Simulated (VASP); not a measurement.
# Ir (P6_3/mmc) in VASP: settings compared

Aim: see how the results for Ir move with the level of theory and the settings. Levels: PBEsol, BLYP+D3(BJ), LDA. Tasks: single point, relaxation of cell and atoms.

Program: VASP 6.6.1. These are calculated values, not measurements. Logs are shortened: lines on timing, memory, paths and dates and some standing lists are left out, and cuts for length are marked.

### 1 The cell of the first run

It takes space group P6_3/mmc (No. 194, hexagonal). Conventional cell: a = 2.707 Å, b = 2.707 Å, c = 4.449 Å, α = 90.00°, β = 90.00°, γ = 120.00°. Within 3.6 Å of Ir (site symmetry -6m2) lie 12 Ir at 2.71 to 2.72 Å.

This isn't the form of Ir at room conditions, which is fcc.

### 2 Single point, PBEsol

Contents of INCAR:

```
SYSTEM = Ir
PREC = Accurate ; ENCUT = 560
EDIFF = 1E-6 ; ISMEAR = 0
SIGMA = 0.15 ; LREAL = .FALSE.
LASPH = .TRUE. ; NELM = 120
ALGO = Normal ; ISIF = 2
LWAVE = .FALSE. ; LCHARG = .FALSE.
GGA = PS ; NBANDS = 24
GGA_COMPAT = .FALSE.
```

Contents of KPOINTS:

```
regular mesh
0
G
  10 10 5
  0 0 0
```

Contents of POSCAR:

```
Ir
1.0
    2.7074019222      0.0000000028      0.0000000000
   -1.3537009636      2.3446788415      0.0000000000
    0.0000000000      0.0000000000      4.4489956994
Ir
2
Direct
    0.6666666667      0.3333333333      0.7500000000
    0.3333333333      0.6666666667      0.2500000000
```

Potentials or basis: VASP PAW PBE potentials, release 64 (Ir_sv_GW).

Launch:

```
cat potpaw_PBE.64/Ir_sv_GW/POTCAR > POTCAR
mpirun -np 1 vasp_std > vasp.out
```

OUTCAR:

```text
SYSTEM = Ir
   PREC = Accurate
   ENCUT = 560
   EDIFF = 1E-6
   ISMEAR = 0
   LREAL = .FALSE.
   LASPH = .TRUE.
   NELM = 120
   ISIF = 2
   GGA = PS

 ion  position               nearest neighbor table
   1  0.667  0.333  0.750-   2 2.72   2 2.72   2 2.72   2 2.72   2 2.72   2 2.72
   2  0.333  0.667  0.250-   1 2.72   1 2.72   1 2.72   1 2.72   1 2.72   1 2.72

  LATTYP: Found a hexagonal cell.
 ALAT       =     2.7074019222
 C/A-ratio  =     1.6432712347

  Lattice vectors:

 A1 = (   2.7074019222,   0.0000000028,   0.0000000000)
 A2 = (  -1.3537009636,   2.3446788415,   0.0000000000)
 A3 = (   0.0000000000,   0.0000000000,   4.4489956994)

Analysis of symmetry for initial positions (statically):
=====================================================================
 Subroutine PRICEL returns:
 Original cell was already a primitive cell.

 Routine SETGRP: Setting up the symmetry group for a
 hexagonal supercell.

 Subroutine GETGRP returns: Found 24 space group operations
 (whereof 12 operations were pure point group operations)
 out of a pool of 24 trial point group operations.

The static configuration has the point symmetry D_3d.
 The point group associated with its full space group is D_6h.

Analysis of symmetry for dynamics (positions and initial velocities):
=====================================================================
 Subroutine PRICEL returns:
 Original cell was already a primitive cell.

 Routine SETGRP: Setting up the symmetry group for a
 hexagonal supercell.

 Subroutine GETGRP returns: Found 24 space group operations
 (whereof 12 operations were pure point group operations)
 out of a pool of 24 trial point group operations.

The dynamic configuration has the point symmetry D_3d.
 The point group associated with its full space group is D_6h.

 Subroutine INISYM returns: Found 24 space group operations
 (whereof 12 operations are pure point group operations),
 and found     1 'primitive' translations

----------------------------------------------------------------------------------------

                                     Primitive cell

  volume of cell :      28.2422

  direct lattice vectors                    reciprocal lattice vectors
     2.707401922  0.000000003  0.000000000     0.369357793  0.213248822  0.000000000
    -1.353700964  2.344678841  0.000000000    -0.000000000  0.426497643  0.000000000
     0.000000000  0.000000000  4.448995699     0.000000000  0.000000000  0.224769828

  length of vectors
     2.707401922  2.707401922  4.448995699     0.426497643  0.426497643  0.224769828

  position of ions in fractional coordinates (direct lattice)
     0.666666667  0.333333333  0.750000000
     0.333333333  0.666666667  0.250000000

  ion indices of the primitive-cell ions
   primitive index   ion index
                 1           1
                 2           2

----------------------------------------------------------------------------------------

 KPOINTS: regular mesh

Automatic generation of k-mesh.
 Grid dimensions read from file:
 generate k-points for:   10   10    5

 Generating k-lattice:

  Cartesian coordinates                     Fractional coordinates (reciprocal lattice)
     0.036935779  0.021324882  0.000000000     0.100000000  0.000000000  0.000000000
    -0.000000000  0.042649764  0.000000000     0.000000000  0.100000000  0.000000000
     0.000000000  0.000000000  0.044953966     0.000000000  0.000000000  0.200000000

  Length of vectors
     0.042649764  0.042649764  0.044953966

  Shift w.r.t. Gamma in fractional coordinates (k-lattice)
     0.000000000  0.000000000  0.000000000

 Subroutine IBZKPT returns following result:
 ===========================================

 Found     42 irreducible k-points:

 Following reciprocal coordinates:
            Coordinates               Weight
  0.000000  0.000000  0.000000      1.000000
  0.100000 -0.000000  0.000000      6.000000
  0.200000 -0.000000  0.000000      6.000000
  0.300000  0.000000  0.000000      6.000000
  0.400000 -0.000000  0.000000      6.000000
  0.500000 -0.000000  0.000000      3.000000
[... 16 lines left out ...]
  0.300000  0.100000  0.200000     24.000000
  0.400000  0.100000  0.200000     24.000000
 [... further k-points ...]
   k-points           NKPTS =     42   k-points in BZ     NKDIM =     42   number of bands    NBANDS=     24
   number of dos      NEDOS =    301   number of ions     NIONS =      2
   total plane-waves  NPLWV =  20736
   dimension x,y,z NGX =    24 NGY =   24 NGZ =   36
   dimension x,y,z NGXF=    48 NGYF=   48 NGZF=   72
   ions per type =               2
   NGX,Y,Z   is equivalent  to a cutoff of  14.74, 14.74, 13.45 a.u.
   NGXF,Y,Z  is equivalent  to a cutoff of  29.47, 29.47, 26.90 a.u.
 SYSTEM =  Ir
   PREC   = accura    normal or accurate (medium, high low for compatibility)
   ISTART =      0    job   : 0-new  1-cont  2-samecut
   ICHARG =      2    charge: 1-file 2-atom 10-const
   ISPIN  =      1    spin polarized calculation?
   LNONCOLLINEAR =      F non collinear calculations
   LSORBIT =      F    spin-orbit coupling
   LASPH  =      T    aspherical Exc in radial PAW
   ENCUT  =  560.0 eV  41.16 Ry    6.42 a.u.   5.22  5.22  8.58*2*pi/ulx,y,z
   NELM   =    120;   NELMIN=  2; NELMDL= -5     # of ELM steps
   EDIFF  = 0.1E-05   stopping-criterion for ELM
   LREAL  =      F    real-space projection
   EDIFFG = 0.1E-04   stopping-criterion for IOM
   NSW    =      0    number of steps for IOM
   IBRION =     -1    ionic relax: 0-MD 1-quasi-New 2-CG
   NFREE  =      0    steps in history (QN), initial steepest desc. (CG)
   ISIF   =      2    stress and relaxation
   ISYM   =      2    0-nonsym 1-usesym 2-fastsym
   POTIM  = 0.5000    time-step for ionic-motion
   TEBEG  =    0.0;   TEEND  =   0.0 temperature during run
   PSTRESS=    0.0 pullay stress
   NELECT =      34.0000    total number of electrons
   NUPDOWN=      -1.0000    fix difference up-down
   EMIN   =  10.00;   EMAX   =-10.00  energy-range for DOS
   EFERMI =   0.00;   METHOD = LEGACY
   ISMEAR =     0;   SIGMA  =   0.15  broadening in eV -4-tet -1-fermi 0-gaus
   EFERMI_NEDOS =   21; number of points for ismear=-14 and -15
   IALGO  =     38    algorithm
   IMIX   =      4    mixing-type and parameters
     AMIX     =   0.40;   BMIX     =  1.00
     AMIX_MAG =   1.60;   BMIX_MAG =  1.00
  volume/ion in A,a.u.               =      14.12        95.29
  Fermi-wavevector in a.u.,A,eV,Ry     =   1.741547  3.291046 41.266262  3.032985
  Thomas-Fermi vector in A             =   2.813983
   LORBIT       =      0    0 simple, 1 ext, 2 COOP (PROOUT), +10 PAW based schemes
   GGA     = PS    functional components
   LHFCALC =     F    Hartree Fock is set to
   AEXX    =    0.0000 exact exchange contribution
   IVDW    =     0    specifies the selected vdW correction
   LEPSILON=     F    determine dielectric tensor
   LRPA    =     F    only Hartree local field effects (RPA)
 non-spin polarized calculation
 Gauss-broadening in eV      SIGMA  =   0.15
  energy-cutoff  :      560.00
  volume of cell :       28.24
 maximum number of plane-waves:       865
 NGX is ok and might be reduce to    24
   NGX = 11   NGY = 11   NGZ = 17

 number of electron      34.0000000 magnetization

 Free energy of the ion-electron system (eV)
  ---------------------------------------------------
  ext. energy  EPLUGINS =         0.00000000
  ---------------------------------------------------
  free energy    TOTEN  =       -20.64031745 eV

  energy without entropy =      -20.60982339  energy(sigma->0) =      -20.62507042

 E-fermi :  12.8775     XC(G=0): -14.7161

 val. band max:       12.8613544953   @ k =   0.4000   0.2000   0.2000
 cond. band min:      12.8799899896   @ k =   0.2000   0.1000   0.4000
 fundamental gap:      0.0186354943
 Fermi energy:        12.8774742604

 k-point     1 :       0.0000    0.0000    0.0000
  band No.  band energies     occupation
      1     -80.2333      2.00000
      2     -80.1700      2.00000
      3     -37.3889      2.00000
      4     -36.7294      2.00000
      5     -36.7294      2.00000
      6     -36.6211      2.00000
[... 16 lines left out ...]
     23      28.3518      0.00000
     24      29.5577      0.00000

 k-point     2 :       0.1000   -0.0000    0.0000
  band No.  band energies     occupation
      1     -80.2278      2.00000
      2     -80.1668      2.00000
      3     -37.3644      2.00000
      4     -36.7889      2.00000
      5     -36.7479      2.00000
      6     -36.6827      2.00000
[... 16 lines left out ...]
     23      28.8740      0.00000
     24      30.2142      0.00000

 k-point     3 :       0.2000   -0.0000    0.0000
  band No.  band energies     occupation
      1     -80.2130      2.00000
      2     -80.1597      2.00000
      3     -37.2961      2.00000
      4     -36.9450      2.00000
      5     -36.8411      2.00000
      6     -36.7958      2.00000
[... 16 lines left out ...]
     23      29.0810      0.00000
     24      30.2034      0.00000

 k-point     4 :       0.3000    0.0000    0.0000
  band No.  band energies     occupation
      1     -80.1931      2.00000
      2     -80.1512      2.00000
      3     -37.1983      2.00000
      4     -37.1368      2.00000
      5     -37.0301      2.00000
      6     -36.8523      2.00000
[... 16 lines left out ...]
     23      27.4958      0.00000
     24      27.5531      0.00000

 k-point     5 :       0.4000   -0.0000    0.0000
  band No.  band energies     occupation
      1     -80.1753      2.00000
      2     -80.1473      2.00000
      3     -37.2921      2.00000
      4     -37.1784      2.00000
      5     -37.0984      2.00000
      6     -36.8975      2.00000
[... 16 lines left out ...]
     23      25.2874      0.00000
     24      26.3870      0.00000

 k-point     6 :       0.5000   -0.0000    0.0000
  band No.  band energies     occupation
      1     -80.1669      2.00000
      2     -80.1467      2.00000
      3     -37.3503      2.00000
      4     -37.2341      2.00000
      5     -37.0470      2.00000
      6     -36.9142      2.00000
[... 16 lines left out ...]
     23      23.9053      0.00000
     24      24.2998      0.00000
[... 379 lines left out ...]
 k-point    21 :       0.1000    0.1000    0.2000
  band No.  band energies     occupation
      1     -80.2122      2.00000
      2     -80.1671      2.00000
      3     -37.2657      2.00000
      4     -36.8641      2.00000
      5     -36.8474      2.00000
      6     -36.7639      2.00000
[... 16 lines left out ...]
     23      29.3525      0.00000
     24      29.8596      0.00000

 k-point    22 :       0.2000    0.1000    0.2000
  band No.  band energies     occupation
      1     -80.1955      2.00000
      2     -80.1584      2.00000
      3     -37.2251      2.00000
      4     -37.0206      2.00000
      5     -36.9800      2.00000
      6     -36.8265      2.00000
[... 16 lines left out ...]
     23      27.7197      0.00000
     24      28.8785      0.00000

 k-point    23 :       0.3000    0.1000    0.2000
  band No.  band energies     occupation
      1     -80.1778      2.00000
      2     -80.1513      2.00000
      3     -37.2666      2.00000
      4     -37.1663      2.00000
      5     -37.0249      2.00000
      6     -36.8883      2.00000
[... 16 lines left out ...]
     23      25.5126      0.00000
     24      27.5070      0.00000

 k-point    24 :       0.4000    0.1000    0.2000
  band No.  band energies     occupation
      1     -80.1653      2.00000
      2     -80.1482      2.00000
      3     -37.3480      2.00000
      4     -37.2493      2.00000
      5     -36.9957      2.00000
      6     -36.9121      2.00000
[... 16 lines left out ...]
     23      24.2363      0.00000
     24      26.7194      0.00000

 [... further k-points ...]

------------------------ aborting loop because EDIFF is reached ----------------------------------------

  FORCE on cell =-STRESS in cart. coord.  units (eV):
  Direction    XX          YY          ZZ          XY          YZ          ZX
  --------------------------------------------------------------------------------------
  -------------------------------------------------------------------------------------
  Total       -0.3300329     -0.3300329     -0.3286553      0.0000000      0.0000000      0.0000000
  in kB      -18.7227568    -18.7227568    -18.6446013      0.0000000      0.0000000      0.0000000
  external PRESSURE =     -18.6967050 kB  Pullay stress =       0.0000000 kB

 VOLUME and BASIS-vectors are now :
 -----------------------------------------------------------------------------
  energy-cutoff  :      560.00
  volume of cell :       28.24
      direct lattice vectors                 reciprocal lattice vectors
     2.707401922  0.000000003  0.000000000     0.369357793  0.213248822  0.000000000
    -1.353700964  2.344678841  0.000000000    -0.000000000  0.426497643  0.000000000
     0.000000000  0.000000000  4.448995699     0.000000000  0.000000000  0.224769828

 POSITION                                       TOTAL-FORCE (eV/Angst)
 -----------------------------------------------------------------------------------
      1.35370      0.78156      3.33675        -0.000000     -0.000000      0.000000
     -0.00000      1.56312      1.11225         0.000000      0.000000      0.000000
 -----------------------------------------------------------------------------------
    total drift:                               -0.000001      0.000000     -0.000000

  FREE ENERGIE OF THE ION-ELECTRON SYSTEM (eV)
  ---------------------------------------------------
  free  energy   TOTEN  =       -20.6403174518 eV

  energy  without entropy=      -20.6098233927  energy(sigma->0) =      -20.62507042
```

It took 30 s on 1 thread of AMD EPYC 7R13 (Zen 3), shared host; peak memory 0.14 GiB.

What came out:

```
Free energy            : -20.6403 eV
Pressure               : -1.9 GPa
Band gap on the k mesh : zero (bands 17 and 18 overlap by 3.22 eV)
```

Caveat: the PAW data sets were made with another functional, which shifts forces and pressure a little; spin-orbit coupling is left out, which moves the levels of the heavy elements.

(Continued in part 2 of 2.)

The gap in the log of VASP goes by the Fermi energy; the results here count the filled bands.